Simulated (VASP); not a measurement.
# InSb in VASP: a series of runs, part 2 of 2

VASP 6.6.1. The steps go on from the part before.

**5. Single point, PBE**

INCAR reads:

```
PREC = Accurate
ENCUT = 520
EDIFF = 1E-7
ISMEAR = 0
SIGMA = 0.1
LREAL = F
LASPH = T
NELM = 60
ALGO = Normal
ISIF = 2
LWAVE = F
LCHARG = F
GGA = PE
NBANDS = 16
```

KPOINTS reads:

```
Automatic mesh
0
Gamma
  2 2 2
```

POSCAR reads:

```
InSb
1.0
    0.0000000000      3.0735130000      3.0735130000
    3.0735130000      0.0000000000      3.0735130000
    3.0735130000      3.0735130000      0.0000000000
In Sb
1 1
Direct
    0.0007735448     -0.0001752067      0.0000587276
    0.4992703789      0.5001651205      0.4999445260
```

Potentials or basis: VASP PAW PBE potentials, release 64 (In_d, Sb).

Command:

```
> cat potpaw_PBE.64/In_d/POTCAR potpaw_PBE.64/Sb/POTCAR > POTCAR
> mpirun -np 1 vasp_std > vasp.out
```

OUTCAR:

```text
PREC = Accurate
   ENCUT = 520
   EDIFF = 1E-7
   ISMEAR = 0
   LREAL = F
   LASPH = T
   NELM = 60
   ISIF = 2
   GGA = PE

 ion  position               nearest neighbor table
   1  0.001  1.000  0.000-   2 3.07   2 3.07   2 3.07   2 3.07   2 3.08   2 3.08
   2  0.499  0.500  0.500-   1 3.07   1 3.07   1 3.07   1 3.07   1 3.08   1 3.08

  LATTYP: Found a face centered cubic cell.
 ALAT       =     6.1470260000

  Lattice vectors:

 A1 = (   0.0000000000,   3.0735130000,   3.0735130000)
 A2 = (   3.0735130000,   0.0000000000,   3.0735130000)
 A3 = (   3.0735130000,   3.0735130000,   0.0000000000)

Analysis of symmetry for initial positions (statically):
=====================================================================
 Subroutine PRICEL returns:
 Original cell was already a primitive cell.

 Routine SETGRP: Setting up the symmetry group for a
 face centered cubic supercell.

 Subroutine GETGRP returns: Found  1 space group operations
 (whereof  1 operations were pure point group operations)
 out of a pool of 48 trial point group operations.

The static configuration has the point symmetry C_1 .

Analysis of symmetry for dynamics (positions and initial velocities):
=====================================================================
 Subroutine PRICEL returns:
 Original cell was already a primitive cell.

 Routine SETGRP: Setting up the symmetry group for a
 face centered cubic supercell.

 Subroutine GETGRP returns: Found  1 space group operations
 (whereof  1 operations were pure point group operations)
 out of a pool of 48 trial point group operations.

The dynamic configuration has the point symmetry C_1 .

 Subroutine INISYM returns: Found  1 space group operations
 (whereof  1 operations are pure point group operations),
 and found     1 'primitive' translations

----------------------------------------------------------------------------------------

                                     Primitive cell

  volume of cell :      58.0678

  direct lattice vectors                    reciprocal lattice vectors
     0.000000000  3.073513000  3.073513000    -0.162680295  0.162680295  0.162680295
     3.073513000  0.000000000  3.073513000     0.162680295 -0.162680295  0.162680295
     3.073513000  3.073513000  0.000000000     0.162680295  0.162680295 -0.162680295

  length of vectors
     4.346603769  4.346603769  4.346603769     0.281770535  0.281770535  0.281770535

  position of ions in fractional coordinates (direct lattice)
     0.000773545  0.999824793  0.000058728
     0.499270379  0.500165121  0.499944526

  ion indices of the primitive-cell ions
   primitive index   ion index
                 1           1
                 2           2

----------------------------------------------------------------------------------------

 KPOINTS: Automatic mesh

Automatic generation of k-mesh.
 Grid dimensions read from file:
 generate k-points for:    2    2    2

 Generating k-lattice:

  Cartesian coordinates                     Fractional coordinates (reciprocal lattice)
    -0.081340147  0.081340147  0.081340147     0.500000000  0.000000000  0.000000000
     0.081340147 -0.081340147  0.081340147     0.000000000  0.500000000  0.000000000
     0.081340147  0.081340147 -0.081340147     0.000000000  0.000000000  0.500000000

  Length of vectors
     0.140885268  0.140885268  0.140885268

  Shift w.r.t. Gamma in fractional coordinates (k-lattice)
     0.000000000  0.000000000  0.000000000

 Subroutine IBZKPT returns following result:
 ===========================================

 Found      8 irreducible k-points:

 Following reciprocal coordinates:
            Coordinates               Weight
  0.000000  0.000000  0.000000      1.000000
  0.500000  0.000000  0.000000      1.000000
  0.000000  0.500000  0.000000      1.000000
  0.000000  0.000000  0.500000      1.000000
  0.500000  0.500000  0.500000      1.000000
  0.500000  0.500000  0.000000      1.000000
  0.000000  0.500000  0.500000      1.000000
  0.500000  0.000000  0.500000      1.000000
   k-points           NKPTS =      8   k-points in BZ     NKDIM =      8   number of bands    NBANDS=     16
   number of dos      NEDOS =    301   number of ions     NIONS =      2
   total plane-waves  NPLWV =  32768
   dimension x,y,z NGX =    32 NGY =   32 NGZ =   32
   dimension x,y,z NGXF=    64 NGYF=   64 NGZF=   64
   ions per type =               1   1
   NGX,Y,Z   is equivalent  to a cutoff of  12.24, 12.24, 12.24 a.u.
   NGXF,Y,Z  is equivalent  to a cutoff of  24.48, 24.48, 24.48 a.u.
 SYSTEM =  unknown system
   PREC   = accura    normal or accurate (medium, high low for compatibility)
   ISTART =      0    job   : 0-new  1-cont  2-samecut
   ICHARG =      2    charge: 1-file 2-atom 10-const
   ISPIN  =      1    spin polarized calculation?
   LNONCOLLINEAR =      F non collinear calculations
   LSORBIT =      F    spin-orbit coupling
   LASPH  =      T    aspherical Exc in radial PAW
   ENCUT  =  520.0 eV  38.22 Ry    6.18 a.u.   8.08  8.08  8.08*2*pi/ulx,y,z
   NELM   =     60;   NELMIN=  2; NELMDL= -5     # of ELM steps
   EDIFF  = 0.1E-06   stopping-criterion for ELM
   LREAL  =      F    real-space projection
   EDIFFG = 0.1E-05   stopping-criterion for IOM
   NSW    =      0    number of steps for IOM
   IBRION =     -1    ionic relax: 0-MD 1-quasi-New 2-CG
   NFREE  =      0    steps in history (QN), initial steepest desc. (CG)
   ISIF   =      2    stress and relaxation
   ISYM   =      2    0-nonsym 1-usesym 2-fastsym
   POTIM  = 0.5000    time-step for ionic-motion
   TEBEG  =    0.0;   TEEND  =   0.0 temperature during run
   PSTRESS=    0.0 pullay stress
   NELECT =      18.0000    total number of electrons
   NUPDOWN=      -1.0000    fix difference up-down
   EMIN   =  10.00;   EMAX   =-10.00  energy-range for DOS
   EFERMI =   0.00;   METHOD = LEGACY
   ISMEAR =     0;   SIGMA  =   0.10  broadening in eV -4-tet -1-fermi 0-gaus
   EFERMI_NEDOS =   21; number of points for ismear=-14 and -15
   IALGO  =     38    algorithm
   IMIX   =      4    mixing-type and parameters
     AMIX     =   0.40;   BMIX     =  1.00
     AMIX_MAG =   1.60;   BMIX_MAG =  1.00
  volume/ion in A,a.u.               =      29.03       195.93
  Fermi-wavevector in a.u.,A,eV,Ry     =   1.107951  2.093724 16.701910  1.227556
  Thomas-Fermi vector in A             =   2.244472
   LORBIT       =      0    0 simple, 1 ext, 2 COOP (PROOUT), +10 PAW based schemes
   GGA     = PE    functional components
   LHFCALC =     F    Hartree Fock is set to
   AEXX    =    0.0000 exact exchange contribution
   IVDW    =     0    specifies the selected vdW correction
   LEPSILON=     F    determine dielectric tensor
   LRPA    =     F    only Hartree local field effects (RPA)
 non-spin polarized calculation
 Gauss-broadening in eV      SIGMA  =   0.10
  energy-cutoff  :      520.00
  volume of cell :       58.07
 maximum number of plane-waves:      1588
   NGX = 17   NGY = 17   NGZ = 17

 number of electron      18.0000004 magnetization

 Free energy of the ion-electron system (eV)
  ---------------------------------------------------
  ext. energy  EPLUGINS =         0.00000000
  ---------------------------------------------------
  free energy    TOTEN  =        -5.15090123 eV

  energy without entropy =       -5.09448228  energy(sigma->0) =       -5.12269175

 E-fermi :   7.1392     XC(G=0):  -9.5920

 val. band max:        7.1391994345   @ k =   0.5000   0.0000   0.0000
 cond. band min:       7.1392661458   @ k =   0.5000   0.5000   0.5000
 fundamental gap:      0.0000667113
 Fermi energy:         7.1392044045

 k-point     1 :       0.0000    0.0000    0.0000
  band No.  band energies     occupation
      1      -7.7859      2.00000
      2      -7.7859      2.00000
      3      -7.7710      2.00000
      4      -7.7710      2.00000
      5      -7.7710      2.00000
      6      -4.1062      2.00000
[... 8 lines left out ...]
     15      12.8468      0.00000
     16      12.8471      0.00000
[... 115 lines left out ...]
 k-point     8 :       0.5000    0.0000    0.5000
  band No.  band energies     occupation
      1      -7.9050      2.00000
      2      -7.7897      2.00000
      3      -7.7679      2.00000
      4      -7.7282      2.00000
      5      -7.7282      2.00000
      6      -1.5835      2.00000
[... 8 lines left out ...]
     15      18.0280      0.00000
     16      18.9928      0.00000

------------------------ aborting loop because EDIFF is reached ----------------------------------------

  FORCE on cell =-STRESS in cart. coord.  units (eV):
  Direction    XX          YY          ZZ          XY          YZ          ZX
  --------------------------------------------------------------------------------------
  -------------------------------------------------------------------------------------
  Total        3.4840337      3.4860304      3.4850502     -0.0000685      0.0003923     -0.0000482
  in kB       96.1297412     96.1848337     96.1577873     -0.0018905      0.0108236     -0.0013301
  external PRESSURE =      96.1574541 kB  Pullay stress =       0.0000000 kB

 VOLUME and BASIS-vectors are now :
 -----------------------------------------------------------------------------
  energy-cutoff  :      520.00
  volume of cell :       58.07
      direct lattice vectors                 reciprocal lattice vectors
     0.000000000  3.073513000  3.073513000    -0.162680295  0.162680295  0.162680295
     3.073513000  0.000000000  3.073513000     0.162680295 -0.162680295  0.162680295
     3.073513000  3.073513000  0.000000000     0.162680295  0.162680295 -0.162680295

 POSITION                                       TOTAL-FORCE (eV/Angst)
 -----------------------------------------------------------------------------------
      3.07315      0.00256      3.07535         0.000780     -0.005558     -0.003999
      3.07385      3.07110      3.07178        -0.000780      0.005558      0.003999
 -----------------------------------------------------------------------------------
    total drift:                                0.000024     -0.000143     -0.000106

  FREE ENERGIE OF THE ION-ELECTRON SYSTEM (eV)
  ---------------------------------------------------
  free  energy   TOTEN  =        -5.1509012258 eV

  energy  without entropy=       -5.0944822753  energy(sigma->0) =       -5.12269175
```

OSZICAR:

```text
N       E                     dE             d eps       ncg     rms          rms(c)
DAV:   1     0.113322830540E+03    0.11332E+03   -0.78206E+03   256   0.113E+03
DAV:   2     0.157514217028E+01   -0.11175E+03   -0.10786E+03   288   0.292E+02
DAV:   3    -0.509383857412E+01   -0.66690E+01   -0.65171E+01   336   0.704E+01
DAV:   4    -0.524737582595E+01   -0.15354E+00   -0.15339E+00   344   0.117E+01
DAV:   5    -0.525393876349E+01   -0.65629E-02   -0.65627E-02   344   0.199E+00    0.317E+00
DAV:   6    -0.515272681250E+01    0.10121E+00   -0.19626E-01   336   0.507E+00    0.183E+00
DAV:   7    -0.514702059758E+01    0.57062E-02   -0.82874E-02   416   0.206E+00    0.636E-01
DAV:   8    -0.515042402708E+01   -0.34034E-02   -0.69276E-03   304   0.103E+00    0.224E-01
DAV:   9    -0.515084469039E+01   -0.42066E-03   -0.55454E-04   336   0.252E-01    0.671E-02
DAV:  10    -0.515089697392E+01   -0.52284E-04   -0.71722E-05   320   0.582E-02    0.177E-02
DAV:  11    -0.515090076009E+01   -0.37862E-05   -0.16376E-05   304   0.228E-02    0.711E-03
DAV:  12    -0.515090109328E+01   -0.33318E-06   -0.88871E-07   368   0.552E-03    0.221E-03
DAV:  13    -0.515090119594E+01   -0.10267E-06   -0.94280E-07   304   0.562E-03    0.443E-04
DAV:  14    -0.515090122585E+01   -0.29907E-07   -0.23276E-08   224   0.808E-04
   1 F= -.51509012E+01 E0= -.51226918E+01  d E =-.564190E-01
```

Wall time 19 s (1 thread of AMD EPYC 9R45, shared host); peak memory 0.15 GiB.

Results:

- Free energy: -5.1509 eV
- Pressure: 9.6 GPa
- Largest force: 0.007 eV/Å
- Band gap on the k mesh: zero (band 9 reaches 7.14 eV, above the bottom of band 10 at 4.64 eV)

Forces on the atoms (eV/Å):
```
In   0.001 -0.006 -0.004
Sb  -0.001  0.006  0.004
```

Caveat: the k points lie up to 0.89 Å⁻¹ apart; spin-orbit coupling is left out, which moves the levels of the heavy elements.
